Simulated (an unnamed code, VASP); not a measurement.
**AgI: VASP beside the unnamed code**

File INCAR:

```
ALGO = Normal
EDIFF = 1E-6
ENCUT = 500
GGA = PE
GGA_COMPAT = False
ISIF = 2
ISMEAR = -1
LASPH = True
LCHARG = False
LREAL = False
LWAVE = False
NBANDS = 16
NELM = 120
PREC = Accurate
SIGMA = 0.02
```

Contents of KPOINTS:

```
k-points
0
Gamma
  8 8 8
```

File POSCAR:

```
AgI
1.0
   -2.3347844074      2.3243249452      3.2907520921
    2.3347844074     -2.3243249452      3.2907520921
    2.3347844074      2.3243249452     -3.2907520921
Ag I
1 1
Direct
    0.2493810404      0.7493810404      0.5000000000
    0.0006189596      0.0006189596      0.0000000000
```

Input for the unnamed code:

```yaml
crystal:
  lattice:
    - [-2.3347844074, 2.3243249452, 3.2907520921]
    - [2.3347844074, -2.3243249452, 3.2907520921]
    - [2.3347844074, 2.3243249452, -3.2907520921]
  atoms:
    - { symbol: Ag, position: [0.2493810404, 0.7493810404, 0.5] }
    - { symbol: I, position: [0.0006189596, 0.0006189596, 0.0] }
kpoints:
  mp_grid: { grid: [8, 8, 8] }
  band_path:
    path:
      - [0.0, 0.0, 0.0]
      - [0.0, 0.0, 0.5]
      - [0.25, 0.25, 0.25]
      - [0.0, 0.5, 0.0]
      - [0.5, 0.5, -0.5]
      - [0.3747220851, 0.6252779149, -0.3747220851]
      - [-0.3747220851, 0.3747220851, 0.3747220851]
      - [-0.2494441703, 0.2494441703, 0.5]
      - [0.5, 0.5, -0.2494441703]
    npoints: 1
hamiltonian:
  xc: pbe
scf:
  occupations: { method: fermi_dirac, width: 0.02 }
  n_extra_bands: 4
output:
  forces: true
  stress: true
  eigenvalues: true
  write_density: true
  write_potential: true
  elf: true
  volumetric_format: npy
```

Change from the starting cell: uniaxial_x strain +0.5%.

Alike in both runs: task single point; functional PBE; k mesh 8 × 8 × 8; occupations fermi-dirac, width 0.02 eV; no spin polarisation.

|  | VASP | unnamed code |
| --- | --- | --- |
| version | VASP 6.6.1 | unnamed code |
| potentials or method | VASP PAW PBE potentials, release 64 (Ag, I) | plane waves, PAW |
| plane-wave cutoff (eV) | 500 | 420 |
| valence electrons in the cell | 18 | 36 |

```csv
,VASP,unnamed code,unnamed code less VASP
gap on the k mesh at the Fermi level (eV),1.34,1.34,-0.003
pressure (GPa),0.5,0.5,+0.04
```

VASP's potentials hold 18 valence electrons a cell and the unnamed code's 36, so a difference there can come from the potentials and not from the codes.

Neither program's run includes spin-orbit coupling.

Run times:

- unnamed code: 1.7 s of wall time on 4 threads of an AMD EPYC 9R45 (Zen 5), started by `dft run input.yaml --threads 4 --pin off --max-ram 4608MiB --backend cpu --events-out ev --progress --plain --runs-dir out`.

Each time is that of a single run on a shared host, so it is rough. A time includes anything else that the run computed. The unnamed code was a development build. These times show the scale of the cost.
